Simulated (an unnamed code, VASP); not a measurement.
# Two plane-wave programs on NaSe3

```xyz
8
Lattice="4.5219 2.6107 2.7791 -4.5219 2.6107 2.7791 0.0000 -5.2215 2.7791" Properties=species:S:1:pos:R:3 pbc="T T T"
Na    0.0000    0.0000    4.1687
Na    0.0000    0.0000    0.0000
Se    2.2654   -1.2977    4.8634
Se   -0.0088    2.6107    4.8634
Se   -2.2566   -1.3130    4.8634
Se   -2.2654    1.2977    3.4739
Se    0.0088   -2.6107    3.4739
Se    2.2566    1.3130    3.4739
```

Alike in both runs: functional PBE; k mesh 6 × 6 × 6; occupations gaussian, width 0.1 eV; no spin polarisation.

The unnamed code relaxed the structure, and its values are those at the end. VASP's run is a single point on that final structure, the one shown.

|  | VASP | unnamed code |
| --- | --- | --- |
| version | VASP 6.6.1 | unnamed code |
| potentials or method | VASP PAW PBE potentials, release 64 (Na_pv, Se) | scalar-relativistic, plane waves, PAW |
| plane-wave cutoff (eV) | 520 | 420 |
| valence electrons in the cell | 50 | 114 |

|  | VASP | unnamed code | unnamed code less VASP |
| --- | --- | --- | --- |
| gap on the k mesh at the Fermi level (eV) | none | none | - |
| pressure (GPa) | 0.1 | 0.0 | -0.04 |

A gap of «none» marks a metal or a gap that the smearing closes. VASP's potentials hold 50 valence electrons a cell and the unnamed code's 114, so a difference there can come from the potentials and not from the codes.

Time and hardware:

|  | unnamed code | VASP |
| --- | --- | --- |
| wall time | 18 min | not given |
| run on | 1 thread | 1 core |
| processor | Intel Xeon at 2.7 GHz | Intel Xeon 6975P-C (Granite Rapids) |
| launch command | `dft run input.yaml --threads 1 --pin off --max-ram 2560MiB --backend cpu --events-out ev --progress --plain --runs-dir out` | `mpirun -np 1 vasp_std > vasp.out` |

Each time is that of a single run on a shared host, so it is rough. The unnamed code's time covers its whole relaxation, of 26 steps. The unnamed code was a development build.
